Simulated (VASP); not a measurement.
A run of VASP 6.6.1 is set up as follows.

The input POSCAR:

```
HgTe
1.0
   -3.1673381147      2.9002363688      1.7618774626
    3.0594581309     -2.9002363688      1.5511826470
    3.1673381147      2.9002363688     -1.7618774626
Hg Te
1 1
Direct
    0.2353279105      0.6949785215      0.4596506111
    0.0146720895      0.0550214785      0.0403493889
```

INCAR.step1

```
PREC = Accurate
ENCUT = 520
ISMEAR = 0
SIGMA = 0.1
LREAL = F
LASPH = T
NELM = 60
NBANDS = 16
GGA = PE
ALGO = Normal
EDIFF = 1E-4
LWAVE = T
LCHARG = F
LUSENCCL = F
```

INCAR.step2

```
PREC = Accurate
ENCUT = 520
EDIFF = 1E-7
ISMEAR = 0
SIGMA = 0.1
LREAL = F
LASPH = T
NELM = 60
ALGO = Normal
ISIF = 2
LWAVE = F
LCHARG = T
METAGGA = R2SCAN
LMIXTAU = T
LELF = T
LVHAR = T
NBANDS = 16
ISTART = 1
LUSENCCL = F
```

The input KPOINTS:

```
regular mesh
0
Gamma
  14 14 14
```

Potentials or basis: VASP PAW PBE potentials, release 64 (Hg, Te).

The run is started by

```console
$ cat potpaw_PBE.64/Hg/POTCAR potpaw_PBE.64/Te/POTCAR > POTCAR
$ cp INCAR.step1 INCAR
$ mpirun -np 1 vasp_std > vasp.out
$ cp INCAR.step2 INCAR
$ mpirun -np 1 vasp_std > vasp.out
```

**Question.** Estimate the largest force.

**Answer.** 1.359 eV/Å.

**Question.** Estimate the pressure.

**Answer.** 1.6 GPa.

**Question.** Predict the band gap on the k mesh.

**Answer.** Zero (band 9 reaches 5.92 eV, above the bottom of band 10 at 2.60 eV).

Forces in eV/Å, atoms in the order of the input:
```
Hg   1.303  0.000  0.385
Te  -1.303  0.000 -0.385
```

Caveat: the cell differs from its parent crystal (strained and its atoms moved); the PAW data sets were made with another functional, which shifts forces and pressure a little; spin-orbit coupling is left out, which moves the levels of the heavy elements.

Run time: the r2SCAN single point behind this (2 atoms in its input) took 15 min (wall time) on one NVIDIA H100 GPU, with one MPI rank of AMD EPYC 7R13 (Zen 3). The host was shared, so the time is rough.
